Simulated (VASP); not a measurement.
The system is ZnGaC4N4.

```xyz
10
Lattice="3.5875 -3.6227 0.0000 3.5875 3.6227 0.0000 0.0000 0.0000 7.1750" Properties=species:S:1:pos:R:3 pbc="T T T"
Zn    3.5875    0.0000    3.5875
Ga    0.0000    0.0000    0.0000
C     5.8343    0.0000    5.8343
C     1.3407    0.0000    1.3407
C     5.8343    0.0000    1.3407
C     1.3407    0.0000    5.8343
N     5.0070    0.0000    5.0070
N     2.1680    0.0000    2.1680
N     5.0070    0.0000    2.1680
N     2.1680    0.0000    5.0070
```

- Program: VASP 6.6.1
- Task: relaxation of cell and atoms
- Functional: PBE
- Potentials or basis: VASP PAW PBE potentials, release 64 (Zn, Ga_d, C, N)
- Cutoff: 600 eV
- k mesh: 4 × 4 × 4
- Occupations: gaussian, width 0.1 eV
- Spin: no spin polarisation

At the start: pressure 6.4 GPa; volume 18.65 Å³/atom.

**Question.** Where does the relaxation end?

**Answer.** Over 29 steps the energy falls by 60.3 meV/atom and the volume is 21.71 Å³/atom (+16.4 %); space group Cmmm (No. 65, to 0.1 Å) before and after.

The path:
```csv
step,energy change (eV),largest force (eV/Å),pressure (GPa),volume (Å³)
1,0.0000,1.9322,6.38,186.50
2,-0.1891,3.9774,0.96,207.11
3,-0.4689,2.2819,2.71,197.39
4,0.8507,6.5996,-11.10,212.64
5,-0.5461,0.4224,-0.58,200.06
6,-0.5468,0.2783,-0.31,199.83
7,-0.5468,0.2478,-0.28,199.78
8,-0.5593,0.1978,-0.15,199.62
9,-0.5764,0.0376,0.28,199.12
10,-0.5764,0.0450,0.31,199.10
11,-0.5762,0.3379,-0.15,199.84
12,-0.5769,0.1420,0.11,199.44
13,-0.5775,0.1362,0.08,199.65
14,-0.5790,0.1187,0.04,200.30
15,-0.5814,0.0830,-0.09,201.59
16,-0.5837,0.1205,-0.27,204.18
17,-0.5860,0.0985,-0.23,204.76
18,-0.5917,0.0811,-0.15,206.50
19,-0.5983,0.1910,0.02,209.96
20,-0.5938,0.4374,0.31,216.77
21,-0.5993,0.2709,0.09,212.22
22,-0.6005,0.0663,0.35,212.95
23,-0.6006,0.0435,0.40,213.15
24,-0.6011,0.0455,0.37,213.51
25,-0.6023,0.0513,0.26,214.59
26,-0.6033,0.0640,0.04,216.76
27,-0.6033,0.0653,0.01,217.02
28,-0.6032,0.1179,-0.17,217.20
29,-0.6034,0.0156,-0.04,217.08
```

Final structure:
```cif
data_structure
_symmetry_space_group_name_H-M 'P 1'
_symmetry_Int_Tables_number 1
_cell_length_a 5.3995
_cell_length_b 5.3995
_cell_length_c 7.4722
_cell_angle_alpha 90.000
_cell_angle_beta 90.000
_cell_angle_gamma 94.788
_cell_volume 217.08
loop_
_atom_site_label
_atom_site_type_symbol
_atom_site_fract_x
_atom_site_fract_y
_atom_site_fract_z
_atom_site_occupancy
Zn1 Zn 0.50000 0.50000 0.50000 1
Ga1 Ga 0.00000 0.00000 0.00000 1
C1 C 0.80497 0.80497 0.80678 1
C2 C 0.19503 0.19503 0.19322 1
C3 C 0.80497 0.80497 0.19322 1
C4 C 0.19503 0.19503 0.80678 1
N1 N 0.69536 0.69536 0.69222 1
N2 N 0.30464 0.30464 0.30778 1
N3 N 0.69536 0.69536 0.30778 1
N4 N 0.30464 0.30464 0.69222 1
```

Caveat: the volume moved by over 15 % at a fixed basis, so the end points are rough; an odd number of electrons without spin polarisation forces a metal; a magnetic or distorted state may lie lower.

Timing: the PBE cell relaxation behind this (10 atoms in its input) took 31 min on one MPI rank of AMD EPYC 9R45 (Zen 5). Launch command: `mpirun -np 1 vasp_std > vasp.out`. The host was shared with other jobs, which can slow a run.
